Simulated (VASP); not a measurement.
# Cu in VASP: single point with PBE+D3(BJ)

Aim: the single point of Cu with PBE+D3(BJ).

Everything below comes from runs of VASP 6.6.1. Logs are shortened: lines on timing, memory, paths and dates and some standing lists are left out, and cuts for length are marked.

### 1 The cell of the first run

The cell holds a slab with vacuum, 36 atoms: a = 7.127 Å, b = 7.559 Å, c = 24.346 Å, α = 90.00°, β = 90.00°, γ = 103.63°.

### 2 Single point, PBE+D3(BJ)

The input, INCAR:

```
  PREC = Accurate
  ENCUT = 520
  EDIFF = 1E-7
  ISMEAR = 0
  SIGMA = 0.1
  LREAL = Auto
  LASPH = True
  NELM = 80
  ALGO = Normal
  ISIF = 2
  LWAVE = False
  LCHARG = True
  LDIPOL = True
  IDIPOL = 3
  DIPOL = 0.5 0.5 0.500
  GGA = PE
  IVDW = 12
  LELF = True
  LVHAR = True
  LVACPOTAV = True
  NBANDS = 222
  LUSENCCL = False
```

The input, KPOINTS:

```
Automatic mesh
0
Gamma
  4 4 1
```

The input, POSCAR:

```
Cu
1.0
    7.1267431371      0.0000000000      0.0000000000
   -1.7816857843      7.3460786802      0.0000000000
    0.0000000000      0.0000000000     24.3460786802
Cu
36
Direct
    0.3088235294      0.2352941176      0.3491321995
    0.8088235294      0.2352941176      0.3491321995
    0.6176470588      0.4705882353      0.3668813525
    0.1176470588      0.4705882353      0.3668813525
    0.9264705882      0.7058823529      0.3846305055
    0.4264705882      0.7058823529      0.3846305055
    0.2352941176      0.9411764706      0.4023796585
    0.7352941176      0.9411764706      0.4023796585
    0.5441176471      0.1764705882      0.4201288115
    0.0441176471      0.1764705882      0.4201288115
    0.8529411765      0.4117647059      0.4378779645
    0.3529411765      0.4117647059      0.4378779645
    0.1617647059      0.6470588235      0.4556271175
    0.6617647059      0.6470588235      0.4556271175
    0.4705882353      0.8823529412      0.4733762705
    0.9705882353      0.8823529412      0.4733762705
    0.7794117647      0.1176470588      0.4911254235
    0.2794117647      0.1176470588      0.4911254235
    0.0880432802      0.3516426476      0.5100550587
    0.5880432802      0.3516426476      0.5100550587
    0.3962911760      0.5844226191      0.5277767990
    0.8962911760      0.5844226191      0.5277767990
    0.7045214904      0.8181419738      0.5449944784
    0.2045214904      0.8181419738      0.5449944784
    0.0139765584      0.0557237016      0.5624592649
    0.5139765584      0.0557237016      0.5624592649
    0.3242904881      0.2970048621      0.5829929658
    0.8242904881      0.2970048621      0.5829929658
    0.6322460192      0.5293549280      0.6008913580
    0.1322460192      0.5293549280      0.6008913580
    0.9406296506      0.7619513409      0.6161053172
    0.4406296506      0.7619513409      0.6161053172
    0.2488473320     -0.0048968938      0.6325991220
    0.7488473320     -0.0048968938      0.6325991220
    0.5566930407      0.2262479213      0.6487335448
    0.0566930407      0.2262479213      0.6487335448
```

Potentials or basis: VASP PAW PBE potentials, release 64 (Cu).

Run with:

```sh
$ cat potpaw_PBE.64/Cu/POTCAR > POTCAR
$ mpirun -np 1 vasp_std > vasp.out
```

OUTCAR:

```text
PREC = Accurate
   ENCUT = 520
   EDIFF = 1E-7
   ISMEAR = 0
   LREAL = Auto
   LASPH = True
   NELM = 80
   ISIF = 2
   GGA = PE
   IVDW = 12
 IVDW          = 12

 ion  position               nearest neighbor table
   1  0.309  0.235  0.349-   7 2.52  10 2.52   3 2.52   4 2.52   9 2.52  12 2.52
   2  0.809  0.235  0.349-   8 2.52   9 2.52   4 2.52   3 2.52  10 2.52  11 2.52
   3  0.618  0.471  0.367-   5 2.52   6 2.52  12 2.52   1 2.52   2 2.52  14 2.52   9 2.52  11 2.52

   4  0.118  0.471  0.367-   6 2.52   5 2.52  11 2.52   2 2.52   1 2.52  13 2.52  10 2.52  12 2.52

   5  0.926  0.706  0.385-   3 2.52   4 2.52  11 2.52  14 2.52   7 2.52   8 2.52  13 2.52  16 2.52
[... 55 lines left out ...]
  33  0.249  0.995  0.633-  36 2.49  35 2.49  24 2.50  31 2.50  32 2.50  26 2.51  25 2.51  27 2.53

  34  0.749  0.995  0.633-  35 2.49  36 2.49  23 2.50  32 2.50  31 2.50  25 2.51  26 2.51  28 2.53

  35  0.557  0.226  0.649-  26 2.45  28 2.45  27 2.45  34 2.49  33 2.49  29 2.51
  36  0.057  0.226  0.649-  25 2.45  27 2.45  28 2.45  33 2.49  34 2.49  30 2.51

  LATTYP: Found a simple monoclinic cell.
 ALAT       =     7.1267431371
 B/A-ratio  =     3.4161577332
 C/A-ratio  =     1.0606601718
 COS(beta)  =    -0.2357022604

  Lattice vectors:

 A1 = (   7.1267431371,   0.0000000000,   0.0000000000)
 A2 = (   0.0000000000,   0.0000000000, -24.3460786802)
 A3 = (  -1.7816857843,   7.3460786802,   0.0000000000)

Analysis of symmetry for initial positions (statically):
=====================================================================
 Subroutine PRICEL returns following result:

  LATTYP: Found a base centered orthorhombic cell.
 ALAT       =     3.5633715685
 B/A-ratio  =     4.1231056256
 C/A-ratio  =     6.8323154664

  Lattice vectors:

 A1 = (   1.7816857843,  -7.3460786802,   0.0000000000)
 A2 = (   1.7816857842,   7.3460786802,   0.0000000000)
 A3 = (   0.0000000000,   0.0000000000,  24.3460786802)

   2 primitive cells build up your supercell.

 Routine SETGRP: Setting up the symmetry group for a
 simple monoclinic supercell.

 Subroutine GETGRP returns: Found  1 space group operations
 (whereof  1 operations were pure point group operations)
 out of a pool of  4 trial point group operations.

The static configuration has the point symmetry C_1 .

Analysis of symmetry for dynamics (positions and initial velocities):
=====================================================================
 Subroutine PRICEL returns following result:

  LATTYP: Found a base centered orthorhombic cell.
 ALAT       =     3.5633715685
 B/A-ratio  =     4.1231056256
 C/A-ratio  =     6.8323154664

  Lattice vectors:

 A1 = (   1.7816857843,  -7.3460786802,   0.0000000000)
 A2 = (   1.7816857842,   7.3460786802,   0.0000000000)
 A3 = (   0.0000000000,   0.0000000000,  24.3460786802)

   2 primitive cells build up your supercell.

 Routine SETGRP: Setting up the symmetry group for a
 simple monoclinic supercell.

 Subroutine GETGRP returns: Found  1 space group operations
 (whereof  1 operations were pure point group operations)
 out of a pool of  4 trial point group operations.

The dynamic configuration has the point symmetry C_1 .

 Subroutine INISYM returns: Found  1 space group operations
 (whereof  1 operations are pure point group operations),
 and found     2 'primitive' translations

----------------------------------------------------------------------------------------

                                     Primitive cell

  volume of cell :     637.3026

  direct lattice vectors                    reciprocal lattice vectors
     1.781685784 -7.346078680  0.000000000     0.280633097 -0.068063524  0.000000000
     1.781685784  7.346078680  0.000000000     0.280633097  0.068063524 -0.000000000
     0.000000000  0.000000000 24.346078680    -0.000000000  0.000000000  0.041074376

  length of vectors
     7.559052600  7.559052600 24.346078680     0.288769075  0.288769075  0.041074376

  position of ions in fractional coordinates (direct lattice)
     0.382352941  0.617647059  0.349132199
     0.764705882  0.235294118  0.366881353
     0.147058823  0.852941176  0.384630505
     0.529411765  0.470588235  0.402379659
     0.911764706  0.088235294  0.420128811
     0.294117647  0.705882353  0.437877964
[... 10 lines left out ...]
     0.502591558  0.497694664  0.632599122
     0.887138160  0.113386081  0.648733545

  ion indices of the primitive-cell ions
   primitive index   ion index
                 1           1
                 2           4
                 3           6
                 4           7
                 5           9
                 6          12
[... 10 lines left out ...]
                17          33
                18          35

----------------------------------------------------------------------------------------

 KPOINTS: Automatic mesh

Automatic generation of k-mesh.
 Grid dimensions read from file:
 generate k-points for:    4    4    1

 Generating k-lattice:

  Cartesian coordinates                     Fractional coordinates (reciprocal lattice)
     0.035079137  0.008507940 -0.000000000     0.250000000  0.000000000  0.000000000
     0.000000000  0.034031762  0.000000000     0.000000000  0.250000000  0.000000000
     0.000000000 -0.000000000  0.041074376     0.000000000  0.000000000  1.000000000

  Length of vectors
     0.036096134  0.034031762  0.041074376

  Shift w.r.t. Gamma in fractional coordinates (k-lattice)
     0.000000000  0.000000000  0.000000000

 Subroutine IBZKPT returns following result:
 ===========================================

 Found     10 irreducible k-points:

 Following reciprocal coordinates:
            Coordinates               Weight
  0.000000  0.000000  0.000000      1.000000
  0.250000  0.000000  0.000000      2.000000
  0.500000  0.000000  0.000000      1.000000
  0.000000  0.250000  0.000000      2.000000
  0.250000  0.250000  0.000000      2.000000
  0.500000  0.250000  0.000000      2.000000
 -0.250000  0.250000  0.000000      2.000000
  0.000000  0.500000  0.000000      1.000000
  0.250000  0.500000  0.000000      2.000000
  0.500000  0.500000  0.000000      1.000000
   k-points           NKPTS =     10   k-points in BZ     NKDIM =     10   number of bands    NBANDS=    222
   number of dos      NEDOS =    301   number of ions     NIONS =     36
   total plane-waves  NPLWV = 580608
   dimension x,y,z NGX =    54 NGY =   56 NGZ =  192
   dimension x,y,z NGXF=   108 NGYF=  112 NGZF=  384
   ions per type =              36
   NGX,Y,Z   is equivalent  to a cutoff of  12.60, 12.32, 13.11 a.u.
   NGXF,Y,Z  is equivalent  to a cutoff of  25.19, 24.63, 26.22 a.u.
 SYSTEM =  unknown system
   PREC   = accura    normal or accurate (medium, high low for compatibility)
   ISTART =      0    job   : 0-new  1-cont  2-samecut
   ICHARG =      2    charge: 1-file 2-atom 10-const
   ISPIN  =      1    spin polarized calculation?
   LNONCOLLINEAR =      F non collinear calculations
   LSORBIT =      F    spin-orbit coupling
   LASPH  =      T    aspherical Exc in radial PAW
   ENCUT  =  520.0 eV  38.22 Ry    6.18 a.u.  13.25 14.05 45.27*2*pi/ulx,y,z
   NELM   =     80;   NELMIN=  2; NELMDL= -5     # of ELM steps
   EDIFF  = 0.1E-06   stopping-criterion for ELM
   LREAL  =      T    real-space projection
   EDIFFG = 0.1E-05   stopping-criterion for IOM
   NSW    =      0    number of steps for IOM
   IBRION =     -1    ionic relax: 0-MD 1-quasi-New 2-CG
   NFREE  =      0    steps in history (QN), initial steepest desc. (CG)
   ISIF   =      2    stress and relaxation
   ISYM   =      2    0-nonsym 1-usesym 2-fastsym
   POTIM  = 0.5000    time-step for ionic-motion
   TEBEG  =    0.0;   TEEND  =   0.0 temperature during run
   PSTRESS=    0.0 pullay stress
   NELECT =     396.0000    total number of electrons
   NUPDOWN=      -1.0000    fix difference up-down
   EMIN   =  10.00;   EMAX   =-10.00  energy-range for DOS
   EFERMI =   0.00;   METHOD = LEGACY
   ISMEAR =     0;   SIGMA  =   0.10  broadening in eV -4-tet -1-fermi 0-gaus
   EFERMI_NEDOS =   21; number of points for ismear=-14 and -15
   IALGO  =     38    algorithm
   IMIX   =      4    mixing-type and parameters
     AMIX     =   0.40;   BMIX     =  1.00
     AMIX_MAG =   1.60;   BMIX_MAG =  1.00
  volume/ion in A,a.u.               =      35.41       238.93
  Fermi-wavevector in a.u.,A,eV,Ry     =   1.108787  2.095303 16.727109  1.229408
  Thomas-Fermi vector in A             =   2.245318
   LORBIT       =      0    0 simple, 1 ext, 2 COOP (PROOUT), +10 PAW based schemes
   GGA     = PE    functional components
   LHFCALC =     F    Hartree Fock is set to
   AEXX    =    0.0000 exact exchange contribution
   IVDW    =    12    specifies the selected vdW correction
   LEPSILON=     F    determine dielectric tensor
   LRPA    =     F    only Hartree local field effects (RPA)
 non-spin polarized calculation
 Gauss-broadening in eV      SIGMA  =   0.10
  energy-cutoff  :      520.00
  volume of cell :     1274.61
 maximum number of plane-waves:     34370
 NGX is ok and might be reduce to    54

 dipolmoment           0.000000      0.000000     -0.005526 electrons x Angstroem

 number of electron     395.9999918 magnetization

 dipolmoment           0.000000      0.000000      0.012181 electrons x Angstroem

 Free energy of the ion-electron system (eV)
  ---------------------------------------------------
  ext. energy  EPLUGINS =         0.00000000
  ---------------------------------------------------
  free energy    TOTEN  =      -123.65382177 eV

  energy without entropy =     -123.60008865  energy(sigma->0) =     -123.62695521

 E-fermi :  -0.4181     XC(G=0):  -5.0141

 val. band max:       -0.4288161501   @ k =   0.0000   0.0000   0.0000
 cond. band min:      -0.4100170514   @ k =   0.2500   0.2500   0.0000
 fundamental gap:      0.0187990986
 Fermi energy:        -0.4180956797

 k-point     1 :       0.0000    0.0000    0.0000
  band No.  band energies     occupation
      1      -9.4057      2.00000
      2      -7.9249      2.00000
      3      -6.8106      2.00000
      4      -6.7556      2.00000
      5      -6.5339      2.00000
      6      -6.5214      2.00000
[... 2119 lines left out ...]
    209       1.6141      0.00000
    210       1.6141      0.00000
 [bands above 210 left out]

------------------------ aborting loop because EDIFF is reached ----------------------------------------

 Edisp (eV)  -15.42631

 E8    (eV) :    -6.8851

  FORCE on cell =-STRESS in cart. coord.  units (eV):
  Direction    XX          YY          ZZ          XY          YZ          ZX
  --------------------------------------------------------------------------------------
  -------------------------------------------------------------------------------------
  Total      -9.82461   -10.82056    -0.06371    -1.53550    -0.19233    -0.00375
  in kB     -12.34952   -13.60143    -0.08008    -1.93012    -0.24175    -0.00472
  external pressure =       -8.68 kB  Pullay stress =        0.00 kB

 VOLUME and BASIS-vectors are now :
 -----------------------------------------------------------------------------
  energy-cutoff  :      520.00
  volume of cell :     1274.61
      direct lattice vectors                 reciprocal lattice vectors
     7.126743137  0.000000000  0.000000000     0.140316549  0.034031762 -0.000000000
    -1.781685784  7.346078680  0.000000000     0.000000000  0.136127047  0.000000000
     0.000000000  0.000000000 24.346078680     0.000000000 -0.000000000  0.041074376

 POSITION                                       TOTAL-FORCE (eV/Angst)
 -----------------------------------------------------------------------------------
      1.78169      1.72849      8.50000        -0.002053      0.106208      0.395574
      5.34506      1.72849      8.50000        -0.002053      0.106208      0.395574
      3.56337      3.45698      8.93212         0.001011     -0.026646      0.039397
     -0.00000      3.45698      8.93212         0.001011     -0.026646      0.039397
      5.34506      5.18547      9.36424        -0.007060      0.022629     -0.005737
      1.78169      5.18547      9.36424        -0.007060      0.022629     -0.005737
[... 28 lines left out ...]
      3.56431      1.66204     15.79412         0.001135      0.007314      0.042499
      0.00093      1.66204     15.79412         0.001135      0.007314      0.042499
 -----------------------------------------------------------------------------------
    total drift:                                0.002464     -0.015794     -0.009720

  FREE ENERGIE OF THE ION-ELECTRON SYSTEM (eV)
  ---------------------------------------------------
  free  energy   TOTEN  =      -139.0801282786 eV

  energy  without entropy=     -139.0263951565  energy(sigma->0) =     -139.05326172

 vacuum level on the upper side and lower side of the slab         4.049         4.006
```

It took 5.6 min on 1 × NVIDIA H100 80GB with 1 thread of Intel Xeon 8481C, shared host; peak memory 2.8 GiB.

What came out:

| Property | Result |
| --- | --- |
| Free energy | -139.0801 eV |
| Largest force | 0.410 eV/Å |
| Band gap on the k mesh | zero (bands 198 and 199 overlap by 0.64 eV) |
| Dispersion energy per atom | -0.429 eV |

Forces in eV/Å, atoms in the order of the input:
```
Cu  -0.002  0.106  0.396
Cu  -0.002  0.106  0.396
Cu   0.001 -0.027  0.039
Cu   0.001 -0.027  0.039
Cu  -0.007  0.023 -0.006
Cu  -0.007  0.023 -0.006
Cu   0.009 -0.033 -0.204
Cu   0.009 -0.033 -0.204
Cu   0.000 -0.133 -0.378
Cu   0.000 -0.133 -0.378
Cu   0.001  0.007 -0.116
Cu   0.001  0.007 -0.116
Cu   0.010  0.048 -0.046
Cu   0.010  0.048 -0.046
Cu  -0.012 -0.009  0.018
Cu  -0.012 -0.009  0.018
Cu   0.000  0.022  0.197
Cu   0.000  0.022  0.197
Cu  -0.001  0.000  0.001
Cu  -0.001  0.000  0.001
Cu  -0.001  0.002 -0.006
Cu  -0.001  0.002 -0.006
Cu   0.000  0.002  0.003
Cu   0.000  0.002  0.003
Cu   0.000  0.000 -0.008
Cu   0.000  0.000 -0.008
Cu   0.000 -0.001 -0.001
Cu   0.000 -0.001 -0.001
Cu   0.001 -0.001  0.020
Cu   0.001 -0.001  0.020
Cu   0.000 -0.005  0.025
Cu   0.000 -0.005  0.025
Cu  -0.001 -0.009  0.023
Cu  -0.001 -0.009  0.023
Cu   0.001  0.007  0.042
Cu   0.001  0.007  0.042
```
